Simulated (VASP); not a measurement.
Rb2CoF6: single point with r2SCAN+U

System: Rb2CoF6, a slab with vacuum.

```
F Rb Co
1.0
    -6.09555    0.00000    0.00000
    -0.01188    6.23390    0.00000
     0.00000    0.00000  -14.59870
F Rb Co
6 2 1
Direct
  0.58919 0.00891 0.87275
  0.57144 0.43189 0.84835
  0.93381 0.43508 0.86660
  0.00613 0.02912 0.88040
  0.77345 0.26050 0.73891
  0.74608 0.21103 0.97845
  0.26899 0.23401 0.72052
  0.76431 0.73857 0.71952
  0.79124 0.19755 0.83741
```

```
Program             : VASP 6.6.1
Task                : single point
Functional          : r2SCAN
Potentials or basis : VASP PAW PBE potentials, release 64 (F, Rb_sv, Co)
Cutoff              : 520 eV
k mesh              : 3 × 3 × 1, shifted
Occupations         : fermi-dirac, width 0.1 eV
Spin                : no spin polarisation
Hubbard terms       : Co d U = 6.19 eV
```

The largest force is 19.290 eV/Å. The band gap on the k mesh is zero (an odd number of electrons rules out a gap without spin polarisation).

Forces on the atoms (eV/Å):
```
F     0.826  -1.361   2.066
F     1.076  -0.544   1.244
F    -2.196   0.641   1.252
F    -0.720  -0.646   2.228
F     0.119   1.940  15.528
F    -0.158   0.039   0.505
Rb   -0.177   0.138  -1.770
Rb    0.058  -0.401  -1.801
Co    1.173   0.193 -19.254
```

Levels at points of the mesh, in eV from the Fermi level:
```
           k point  band 33  band 34  band 35  band 36  band 37  band 38
(0.50, 0.50, 0.00)    -0.34    -0.21    -0.09     3.67     3.76     3.98
```

Eigenvalues of the final occupation matrices:
```
    site  spin  trace               eigenvalues
site 9 d     1   3.78  0.32 0.41 0.99 1.02 1.03
site 9 d     2   3.78  0.32 0.41 0.99 1.02 1.03
```

Wall time 12 min on 1 thread of AMD EPYC 9R45 (Zen 5), on a shared host, peak memory 0.63 GiB.

Caveat: the PAW data sets were made with another functional, which shifts forces and pressure a little; an odd number of electrons without spin polarisation forces a metal; a magnetic or distorted state may lie lower; the run has no spin polarisation; U without spin polarisation on a metal has little footing. Spin polarisation is off, so any magnetic state and its effect on volume and gap are missing.
